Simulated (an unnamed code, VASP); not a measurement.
Two plane-wave programs on GaN

The input INCAR:

```
SYSTEM = GaN
  ALGO = Normal
  DIPOL = 0.5 0.5 0.653
  EDIFF = 1E-6
  ENCUT = 520
  GGA = PS
  GGA_COMPAT = .FALSE.
  IDIPOL = 3
  ISIF = 2
  ISMEAR = 0
  LASPH = .TRUE.
  LCHARG = .FALSE.
  LDIPOL = .TRUE.
  LREAL = .FALSE.
  LWAVE = .FALSE.
  NBANDS = 16
  NELM = 120
  NELMDL = -8
  PREC = Accurate
  SIGMA = 0.04
```

File KPOINTS:

```
k-points
0
G
  12 12 1
  0 0 0
```

The input POSCAR:

```
GaN
1.0
    3.2057221579      0.0000000000      0.0000000000
   -1.6028610789      2.7762368262      0.0000000000
    0.0000000000      0.0000000000     21.4000000000
Ga N
1 1
Direct
    0.3333333333      0.6666666667      0.6531212186
    0.0000000000      0.0000000000      0.6535434272
```

Input for the unnamed code:

```yaml
crystal:
  lattice:
    - [3.2057221579, 0.0, 0.0]
    - [-1.6028610789, 2.7762368262, 0.0]
    - [0.0, 0.0, 21.4]
  atoms:
    - { symbol: Ga, position: [0.3333333333, 0.6666666667, 0.6531212186] }
    - { symbol: "N", position: [0.0, 0.0, 0.6535434272] }
basis:
  ecutwfc: 420
kpoints:
  mp_grid: { grid: [12, 12, 1] }
hamiltonian:
  xc: pbesol
  pseudopotentials: { kind: paw, paw: { folder: soft_1 } }
scf:
  occupations: { method: gaussian, width: 0.04 }
  n_extra_bands: 6
  max_iter: 160
output:
  forces: true
  eigenvalues: true
  write_density: true
  write_potential: true
  elf: true
  volumetric_format: npy
efield:
  axis: 3
  dipole_correction: true
```

Alike in both runs: task single point; functional PBEsol; k mesh 12 × 12 × 1; occupations gaussian, width 0.04 eV; no spin polarisation.

|  | VASP | unnamed code |
| --- | --- | --- |
| version | VASP 6.6.1 | unnamed code |
| potentials or method | VASP PAW PBE potentials, release 64 (Ga_d, N), cutoff 520 eV | scalar-relativistic, plane waves, PAW |
| valence electrons in the cell | 18 | 18 |

VASP gave:

```
gap on the k mesh at the Fermi level (eV) : 2.21
least direct gap on the mesh (eV)         : 2.52
rms of the force components (eV/Å)        : 0.021
```

Q: Which values does the unnamed code return?

A: gap on the k mesh at the Fermi level (eV): 2.20; least direct gap on the mesh (eV): 2.50; rms of the force components (eV/Å): 0.020.

VASP's potentials were made for PBE, not for PBEsol, and the unnamed code warns of the same on its side. Atom by atom the forces differ by 0.001 eV/Å (rms over components). The unnamed code's warnings: xc potential rough in thin density.

Cost of the runs:

- unnamed code: 2.4 s of wall time on 2 threads of an Intel Xeon 6975P-C (Granite Rapids), started by `dft run input.yaml --threads 2 --pin off --max-ram 5120MiB --backend cpu --events-out ev --progress --plain --runs-dir out`.

Each time is that of a single run on a shared host, so it is rough. A time includes anything else that the run computed. The unnamed code was a development build. These times show the scale of the cost.
